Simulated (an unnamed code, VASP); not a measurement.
## One calculation of AlBSb2, two programs

INCAR

```
PREC     = Accurate       # precision mode
ENCUT    = 520            # plane-wave cutoff, eV
EDIFF    = 1E-6           # SCF threshold, eV
ISMEAR   = -1             # smearing method
SIGMA    = 0.02           # smearing width, eV
LREAL    = False          # projectors in reciprocal space
LASPH    = True           # aspherical terms in the spheres
NELM     = 100            # most SCF steps
ALGO     = Normal         # electronic algorithm
ISIF     = 2              # what is computed and relaxed
LWAVE    = False          # write WAVECAR
LCHARG   = False          # write CHGCAR
GGA      = PE             # functional
NBANDS   = 16             # bands
```

The input KPOINTS:

```
Automatic mesh
0
Gamma
  6 6 4
```

POSCAR

```
AlBSb2
1.0
    3.9453142567      0.0000000000      0.0000000000
    0.0000000000      3.9453142567      0.0000000000
    0.0000000000      0.0000000000      5.7942929234
B Sb Al
1 2 1
Direct
    0.0000000000      0.0000000000      0.0000000000
    0.0000000000      0.5000000000      0.2134788472
    0.5000000000      0.0000000000      0.7865211528
    0.5000000000      0.5000000000      0.5000000000
```

Input for the unnamed code:

```yaml
crystal:
  lattice:
    - [3.9453142567, 0.0, 0.0]
    - [0.0, 3.9453142567, 0.0]
    - [0.0, 0.0, 5.7942929234]
  atoms:
    - { symbol: B, position: [0.0, 0.0, 0.0] }
    - { symbol: Sb, position: [0.0, 0.5, 0.2134788472] }
    - { symbol: Al, position: [0.5, 0.5, 0.5] }
    - { symbol: Sb, position: [0.5, 0.0, 0.7865211528] }
kpoints:
  mp_grid: { grid: [6, 6, 4] }
hamiltonian:
  xc: pbe
scf:
  occupations: { method: fermi_dirac, width: 0.02 }
  n_extra_bands: 5
output:
  forces: true
  stress: true
  eigenvalues: true
```

Alike in both runs: task single point; functional PBE; k mesh 6 × 6 × 4; occupations fermi-dirac, width 0.02 eV; no spin polarisation.

|  | VASP | unnamed code |
| --- | --- | --- |
| version | VASP 6.6.1 | unnamed code |
| potentials or method | VASP PAW PBE potentials, release 64 (B, Sb, Al) | plane waves, PAW |
| plane-wave cutoff (eV) | 520 | 420 |
| valence electrons in the cell | 16 | 36 |

```tsv
	VASP	unnamed code	unnamed code less VASP
pressure (GPa)	5.0	4.7	-0.33
rms of the force components (eV/Å)	0.027	0.026	-0.0003
```

VASP's potentials hold 16 valence electrons a cell and the unnamed code's 36, so a difference there can come from the potentials and not from the codes.

Neither program's run includes spin-orbit coupling.

Cost of the runs:

- unnamed code: 3.3 s of wall time on 2 threads of an Arm Neoverse V1, started by `dft run input.yaml --threads 2 --pin off --max-ram 2764MiB --backend cpu --events-out ev --progress --plain --runs-dir out`.

Each run was timed once on a shared host, so it is rough. A time includes anything else that the run computed. The unnamed code was a development build.
